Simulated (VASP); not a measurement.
Write the native input for VASP 6.6.1 that does the following.

```yaml
Task: single point
Functional: LDA
Potentials_or_basis: VASP PAW LDA potentials, release 64 (Ga_d, N)
Cutoff: 520 eV
k_mesh: 12 × 12 × 1
Occupations: gaussian, width 0.02 eV
Spin: no spin polarisation
Dipole_correction: yes
Further_INCAR_settings: ALGO = Normal; EDIFF = 1e-06; NBANDS = 16; NELMDL = -8
```

The structure of GaN lies in POSCAR:

```
GaN
1.0
    3.2210000000      0.0000000000      0.0000000000
   -1.6105000000      2.7894678256      0.0000000000
    0.0000000000      0.0000000000     28.0000000000
Ga N
1 1
Direct
    0.3333333333      0.6666666667      0.5153035714
    0.6666666667      0.3333333333      0.4846964286
```

One way to write it, as run:

INCAR

```
PREC = Accurate
ENCUT = 520
EDIFF = 1E-6
ISMEAR = 0
SIGMA = 0.02
LREAL = F
LASPH = T
NELM = 120
ALGO = Normal
ISIF = 2
LWAVE = F
LCHARG = T
LDIPOL = T
IDIPOL = 3
DIPOL = 0.5 0.5 0.500
GGA = CA
LELF = T
LVHAR = T
LVACPOTAV = T
NBANDS = 16
GGA_COMPAT = F
NELMDL = -8
```

KPOINTS

```
regular mesh
0
Gamma
  12 12 1
```

Potentials or basis: VASP PAW LDA potentials, release 64 (Ga_d, N).

Run with:

```console
$ cat potpaw_LDA.64/Ga_d/POTCAR potpaw_LDA.64/N/POTCAR > POTCAR
$ mpirun -np 1 vasp_std > vasp.out
```

It gave:

```
Largest force          : 4.738 eV/Å
Band gap on the k mesh : 0.51 eV
```

Caveat: semilocal functionals underestimate gaps, and a narrow one can read as zero.

Run time: 92 s on 1 thread of Intel Xeon 8481C, on a shared host, peak memory 0.3 GiB.
